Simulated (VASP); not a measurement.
Here is a VASP 6.6.1 calculation.

Contents of INCAR:

```
SYSTEM = MoS2
PREC = Accurate
ENCUT = 520
EDIFF = 1E-7
ISMEAR = 0
SIGMA = 0.05
LREAL = .False.
LASPH = .True.
NELM = 100
ALGO = Normal
ISIF = 2
LWAVE = .False.
LCHARG = .False.
GGA = PE
IVDW = 12
NBANDS = 20
```

File KPOINTS:

```
Automatic mesh
0
Gamma
  12 12 12
  0 0 0
```

Contents of POSCAR:

```
MoS2
1.0
    1.5590339152      0.9001086506      7.1150150464
   -1.5590339152      0.9001086506      7.1150150464
    0.0000000000     -1.8002173012      7.1150150464
Mo S
1 2
Direct
    0.0000172156      0.0000172156      0.0000172156
    0.7535368444      0.7535368444      0.7535368444
    0.5797459400      0.5797459400      0.5797459400
```

Potentials or basis: VASP PAW PBE potentials, release 64 (Mo_sv, S).

Command:

```console
$ cat potpaw_PBE.64/Mo_sv/POTCAR potpaw_PBE.64/S/POTCAR > POTCAR
$ mpirun -np 1 vasp_std > vasp.out
```

Task: Predict the dispersion energy per atom.

Result: -0.379 eV.

Task: Estimate the largest force.

Result: 3.519 eV/Å.

Task: Estimate the pressure.

Result: -17.2 GPa.

Stress tensor (GPa, compression positive):
```
 -7.25   0.00   0.00
  0.00  -7.25   0.00
  0.00   0.00 -37.09
```

Caveat: the stress differs along the axes, from -37 to -7 GPa; forces of over 1 eV/Å act on the atoms, so gaps and moduli don't describe the material at rest.

Timing: the PBE+D3(BJ) single point behind this (3 atoms in its input) needed 6.4 min on one MPI rank of Intel Xeon 6975P-C (Granite Rapids). The host was shared with other jobs.
